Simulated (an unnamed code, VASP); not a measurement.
## Cd2HgO3 in VASP and in the unnamed code

```
Cd Hg O
1.0
     3.01772   -1.74152    0.01694
     3.01772    1.74152    0.01694
    -2.11252    0.00000    8.98945
Cd Hg O
2 1 3
Direct
  0.21738 0.21738 0.14885
  0.78262 0.78262 0.85115
  0.00000 0.00000 0.50000
  0.92850 0.92850 0.27838
  0.50000 0.50000 0.00000
  0.07150 0.07150 0.72162
```

Change from the starting cell: the structure that the rattled cell fell into.

Alike in both runs: functional PBE; k mesh 12 × 12 × 4; occupations gaussian, width 0.1 eV; no spin polarisation.

The unnamed code relaxed the structure, and its values are those at the end. VASP's run is a single point on that final structure, the one shown.

|  | VASP | unnamed code |
| --- | --- | --- |
| version | VASP 6.6.1 | unnamed code |
| potentials or method | VASP PAW PBE potentials, release 64 (Cd_sv_GW, Hg_sv_GW, O) | scalar-relativistic, plane waves, PAW |
| plane-wave cutoff (eV) | 700 | 420 |
| valence electrons in the cell | 78 | 78 |

VASP gave:

```
gap on the k mesh at the Fermi level (eV) : none
pressure (GPa)                            : -0.1
rms of the force components (eV/Å)        : 0.017
```

Question: Estimate the unnamed code's values.

Answer: gap on the k mesh at the Fermi level (eV): none; pressure (GPa): 0.0; rms of the force components (eV/Å): 0.004.

A gap of «none» marks a metal or a gap that the smearing closes.

Spin-orbit coupling is off throughout.

Cost of the runs:

- unnamed code: 35 s of wall time on 4 threads of an Intel Xeon Platinum 8375C (Ice Lake), started by `dft run input.yaml --threads 4 --pin off --max-ram 8192MiB --backend cpu --events-out ev --progress --plain --runs-dir out`.

Each run was timed once on a host shared with other jobs, which can slow it. The unnamed code's time covers its whole relaxation, of 5 steps. The unnamed code was a development build. These times show the scale of the cost.
